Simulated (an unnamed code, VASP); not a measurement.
## One calculation of ZnS, two programs

The input INCAR:

```
PREC     = Accurate       # precision mode
ENCUT    = 520            # plane-wave cutoff, eV
EDIFF    = 1E-6           # SCF threshold, eV
ISMEAR   = 1              # smearing method
SIGMA    = 0.1            # smearing width, eV
LREAL    = F              # projectors in reciprocal space
LASPH    = T              # aspherical terms in the spheres
NELM     = 150            # most SCF steps
ALGO     = Normal         # electronic algorithm
ISIF     = 2              # what is computed and relaxed
LWAVE    = F              # write WAVECAR
LCHARG   = F              # write CHGCAR
LDAU     = T              # DFT+U
LDAUTYPE = 2            
LDAUL    = 2 -1           # shell
LDAUU    = 2 0            # U, eV
LDAUJ    = 0 0          
LDAUPRINT= 1            
GGA      = PS             # functional
NBANDS   = 36             # bands
```

The input KPOINTS:

```
regular mesh
0
Gamma
  6 6 6
```

POSCAR

```
ZnS
1.0
    9.6066560000      0.0000000000      0.0000000000
    8.8526620266      3.7307123375      0.0000000000
    8.8526620266      1.7891633588      3.2736995923
Zn S
3 3
Direct
    0.9999700000      0.9999700000      0.9999700000
    0.2222700000      0.2222700000      0.2222700000
    0.4446100000      0.4446100000      0.4446100000
    0.0832700000      0.0832700000      0.0832700000
    0.5278400000      0.5278400000      0.5278400000
    0.3053600000      0.3053600000      0.3053600000
```

Input for the unnamed code:

```yaml
crystal:
  lattice:
    a: 9.606656
    b: 9.606656
    c: 9.606656
    alpha: 22.85166
    beta: 22.85166
    gamma: 22.85166
  atoms:
    - { symbol: Zn, position: [0.99997, 0.99997, 0.99997] }
    - { symbol: Zn, position: [0.22227, 0.22227, 0.22227] }
    - { symbol: Zn, position: [0.44461, 0.44461, 0.44461] }
    - { symbol: S, position: [0.08327, 0.08327, 0.08327] }
    - { symbol: S, position: [0.52784, 0.52784, 0.52784] }
    - { symbol: S, position: [0.30536, 0.30536, 0.30536] }
basis:
  ecutwfc: 450.0
kpoints:
  mp_grid:
    grid: [6, 6, 6]
hamiltonian:
  xc: pbesol
  hubbard:
    - { species: Zn, l: d, u_eff: 2.0 }
scf:
  occupations:
    method: cold
output:
  eigenvalues: true
```

Alike in both runs: task single point; functional PBEsol; k mesh 6 × 6 × 6; no spin polarisation; Hubbard terms Zn d U = 2.0 eV.

|  | VASP | unnamed code |
| --- | --- | --- |
| version | VASP 6.6.1 | unnamed code |
| potentials or method | VASP PAW PBE potentials, release 64 (Zn, S), cutoff 520 eV | plane waves, PAW |
| occupations | methfessel-paxton of order 1, width 0.1 eV | cold |
| valence electrons in the cell | 54 | 54 |

The unnamed code gave:

- gap on the k mesh at the Fermi level (eV): 2.14

Task: Which values does VASP return?

Result: gap on the k mesh at the Fermi level (eV): 2.19.

VASP's potentials were made for PBE, not for PBEsol. The programs project onto different local orbitals, so the same U acts differently, and such runs can settle in different states.
